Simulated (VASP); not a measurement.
# Al31GaO47 (a cell with a defect) in VASP: notebook, part 2 of 2

VASP 6.6.1. Earlier steps stand in the parts before.

## 3. Single point, PBE

INCAR

```
SYSTEM = Al31GaO47
PREC = Accurate ; ENCUT = 520
EDIFF = 1E-6 ; ISMEAR = -1
SIGMA = 0.01 ; LREAL = Auto
LASPH = .TRUE. ; NELM = 120
ALGO = Normal ; ISIF = 2
LWAVE = .FALSE. ; LCHARG = .FALSE.
GGA = PE ; NBANDS = 239
NELECT = 386.0 ; GGA_COMPAT = .FALSE.
```

KPOINTS

```
Automatic mesh
0
Gamma
  1 1 1
  0.25 0.25 0.25
```

POSCAR

```
Al31GaO47
1.0
    4.8078835200      2.7758328500      8.7484141900
   -4.8078835200      2.7758328500      8.7484141900
    0.0000000000     -5.5516656900      8.7484141900
Al Ga O
31 1 47
Direct
    0.3355336600      0.3029814400      0.3246269300
    0.0758550400      0.0729870400      0.0742057800
    0.1753401700      0.1717226200      0.1833160900
    0.3309225900      0.3075748600      0.8475448800
    0.4281345200      0.4280485200      0.9300731400
    0.0745380100      0.0771404800      0.5753917300
    0.1760419400      0.1832243500      0.6756068300
    0.3200677200      0.8227608200      0.3255538500
    0.4263413700      0.9233683200      0.4250912800
    0.0707396500      0.5727429800      0.0711219200
    0.1683765400      0.6929611700      0.1522919700
    0.3242477300      0.8296819900      0.8157076100
    0.4236424000      0.9275269400      0.9260666500
    0.0365947100      0.5865455400      0.5989476300
    0.1648515100      0.6969775100      0.6775517700
    0.8318435100      0.3256877700      0.3211176500
    0.9263084600      0.4286001800      0.4275341900
    0.5758290700      0.0702049100      0.0762193400
    0.6811533200      0.1727348700      0.1739041200
    0.8233823900      0.3240601200      0.8244138600
    0.9241479300      0.4198789400      0.9345478600
    0.5747972700      0.0656007400      0.5761094000
    0.6805816000      0.1740053300      0.6747532300
    0.8204164500      0.8249666100      0.3267435300
    0.9245932900      0.9334557000      0.4249429900
    0.5733023000      0.5811373300      0.0664411500
    0.6751765500      0.6782171000      0.1757050600
    0.8187178200      0.8270831200      0.8271019800
    0.9236964300      0.9311514300      0.9242177600
    0.5731433500      0.5715598800      0.5736180200
    0.6697290800      0.6742277900      0.6785795500
    0.4613549500      0.4187255000      0.4082647100
    0.2228189100      0.0292797200      0.3773998400
    0.4797880000      0.1173415200      0.2742391200
    0.0308842200      0.3753257500      0.2213720400
    0.3736798200      0.2224320000      0.0360075700
    0.1268270500      0.2881085400      0.4705773500
    0.2763007600      0.4740027000      0.1318230900
    0.2205924400      0.0286196400      0.8747438100
    0.4674692800      0.1289833500      0.7760971900
    0.0171011900      0.3759669000      0.7315914300
    0.3849638900      0.1999990200      0.5233930700
    0.1282156700      0.2787600200      0.9694616600
    0.2442729800      0.4957625500      0.5076558800
    0.4772837500      0.6347390000      0.2647769800
    0.0323192300      0.8711974900      0.2241108100
    0.3701877700      0.7229445500      0.0304946200
    0.1142188600      0.7927375600      0.4797325300
    0.2783471900      0.9734171700      0.1248963700
    0.2225058300      0.5266288300      0.8691124500
    0.4684620100      0.6250000400      0.7788065600
    0.0194945700      0.8833373700      0.7259159900
    0.3726182300      0.7120061100      0.5296709000
    0.1255917400      0.7786060300      0.9639075000
    0.2761125100      0.9691995600      0.6227764500
    0.7248484500      0.0279465100      0.3732533900
    0.9745678500      0.1275822300      0.2757211200
    0.5224099800      0.3788870600      0.2161353900
    0.8750249500      0.2200274500      0.0326574200
    0.6416817900      0.2662547000      0.4721419900
    0.7769755900      0.4711847800      0.1269512500
    0.7181615300      0.0302587900      0.8765687400
    0.9725366100      0.1275288500      0.7771449500
    0.5226470000      0.3739595300      0.7198372800
    0.8785977100      0.2233648300      0.5276121000
    0.6257858000      0.2779008800      0.9716692200
    0.7747751300      0.4719283400      0.6265641800
    0.7232712800      0.5282399200      0.3740764500
    0.9763273000      0.6263544800      0.2795607100
    0.5272163300      0.8743085800      0.2234086200
    0.8735750000      0.7225525400      0.0285270600
    0.6221420300      0.7766619300      0.4730978100
    0.7818680000      0.9701825000      0.1242791300
    0.7199734100      0.5297862900      0.8750115600
    0.9763249900      0.6216553900      0.7829169900
    0.5258291200      0.8715206600      0.7250323200
    0.8656027000      0.7261094000      0.5296589400
    0.6246300800      0.7809650800      0.9673195500
    0.7758934200      0.9699447700      0.6282520900
```

Potentials or basis: VASP PAW PBE potentials, release 64 (Al, Ga_d, O).

The run is started by

```sh
$ cat potpaw_PBE.64/Al/POTCAR potpaw_PBE.64/Ga_d/POTCAR potpaw_PBE.64/O/POTCAR > POTCAR
$ mpirun -np 1 vasp_std > vasp.out
```

Run time: 14 min. Hardware: 1 thread of Oxide Virtual Turin-like, shared host; peak memory 0.97 GiB.

The run converged. Its results:

```yaml
Free_energy: -597.9874 eV
Largest_force: 0.055 eV/Å
```

Forces in eV/Å, atoms in the order of the input:
```
Al  -0.015  0.003  0.021
Al  -0.005 -0.004 -0.003
Al  -0.004  0.014  0.001
Al  -0.012  0.011 -0.014
Al  -0.005 -0.006 -0.014
Al  -0.007  0.000 -0.013
Al   0.002 -0.014 -0.018
Al  -0.010  0.007  0.009
Al   0.005  0.002  0.010
Al  -0.001  0.005  0.012
Al   0.010 -0.010  0.014
Al   0.002 -0.019 -0.001
Al   0.000  0.001  0.005
Al  -0.006 -0.049 -0.017
Al   0.012 -0.003 -0.021
Al   0.015 -0.007 -0.005
Al   0.010  0.003  0.004
Al  -0.001  0.005 -0.009
Al  -0.003 -0.012  0.012
Al  -0.005 -0.010  0.003
Al   0.001 -0.001  0.007
Al  -0.001  0.008  0.011
Al   0.001 -0.005  0.001
Al  -0.002  0.006 -0.001
Al   0.004 -0.004 -0.013
Al   0.008 -0.001 -0.007
Al   0.005  0.012 -0.001
Al   0.008  0.011 -0.010
Al   0.002 -0.003  0.007
Al  -0.010 -0.001 -0.001
Al  -0.012  0.006  0.004
Ga  -0.045 -0.029  0.003
O    0.025 -0.010 -0.008
O    0.016  0.023 -0.010
O   -0.017 -0.020  0.003
O    0.004  0.011  0.014
O    0.012 -0.017 -0.012
O   -0.005 -0.007 -0.003
O    0.014  0.005  0.000
O    0.017  0.019 -0.003
O    0.005 -0.010 -0.009
O   -0.022  0.015 -0.011
O    0.004 -0.021  0.001
O    0.035  0.037  0.021
O   -0.014  0.033  0.019
O   -0.013 -0.020  0.000
O   -0.004  0.022 -0.003
O    0.015 -0.017  0.001
O   -0.018  0.000 -0.003
O    0.008  0.006  0.005
O    0.015  0.017 -0.001
O   -0.017 -0.017  0.015
O   -0.008  0.016  0.014
O    0.002 -0.013 -0.013
O   -0.030  0.005  0.022
O    0.022  0.001  0.002
O    0.007  0.018 -0.002
O    0.010  0.012 -0.039
O   -0.007  0.015 -0.004
O    0.046 -0.019  0.017
O   -0.026 -0.005  0.001
O    0.019  0.002  0.003
O    0.013  0.026  0.010
O   -0.014 -0.013  0.006
O   -0.012  0.009  0.003
O    0.016 -0.008  0.002
O   -0.017  0.007 -0.003
O    0.018 -0.003 -0.004
O    0.011  0.012 -0.004
O   -0.014 -0.024 -0.006
O   -0.006  0.009  0.000
O    0.015 -0.012 -0.006
O   -0.021 -0.002 -0.002
O    0.019  0.003 -0.001
O    0.000  0.012  0.007
O   -0.006 -0.019  0.002
O   -0.021  0.031  0.000
O    0.009 -0.026  0.001
O   -0.024  0.002 -0.001
```

Levels at points of the mesh, in eV from the Fermi level:
```
           k point  band 191  band 192  band 193  band 194  band 195  band 196
(0.25, 0.25, 0.25)     -1.50     -1.35     -0.31      3.32      4.47      5.40
```

Caveat: the k points lie up to 0.79 Å⁻¹ apart; the cell carries a net charge on a neutralising background, which shifts energy and pressure; the cell is charged against a uniform background, so pressure and absolute levels hang on convention.
